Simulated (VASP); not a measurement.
## BaHfO3: single point with r2SCAN

The system is BaHfO3.

```
Ba Hf O
1.0
     4.25898    0.00000    0.00000
     0.00000    4.25898    0.00000
     0.00000    0.00000    4.25898
Ba Hf O
1 1 3
Cartesian
  0.0000 0.0000 0.0000
  2.1295 2.1295 2.1295
  2.1295 2.1295 0.0000
  2.1295 0.0000 2.1295
  0.0000 2.1295 2.1295
```

```
Program             : VASP 6.6.1
Task                : single point
Functional          : r2SCAN
Potentials or basis : VASP PAW PBE potentials, release 64 (Ba_sv, Hf_pv, O)
Cutoff              : 660 eV
k mesh              : 6 × 6 × 6
Occupations         : gaussian, width 0.01 eV
Spin                : no spin polarisation
```

```json
{
 "Pressure": "-9.7 GPa",
 "Band gap on the k mesh": "3.98 eV (least direct gap 4.27 eV)"
}
```

Levels at points of the mesh, in eV from the valence-band top:
| k point | band 17 | band 18 | band 19 | band 20 | band 21 | band 22 |
| --- | --- | --- | --- | --- | --- | --- |
| (0.00, 0.00, 0.00) | -0.29 | -0.29 | -0.29 | 3.98 | 3.98 | 3.98 |
| (0.50, 0.00, 0.00) | -1.54 | -0.62 | -0.62 | 4.47 | 6.47 | 6.47 |
| (0.50, 0.50, 0.00) | -0.94 | -0.94 | -0.07 | 6.39 | 6.39 | 6.87 |
| (0.50, 0.50, 0.50) | 0.00 | 0.00 | 0.00 | 6.43 | 6.43 | 6.43 |

Run time: 2.3 min on 1 thread of Intel Xeon 8481C (shared host), peak memory 0.25 GiB.

Caveat: the cell stands under tension; the PAW data sets were made with another functional, which shifts forces and pressure a little; spin-orbit coupling is left out, which moves the levels of the heavy elements. A k mesh can miss the band edges.
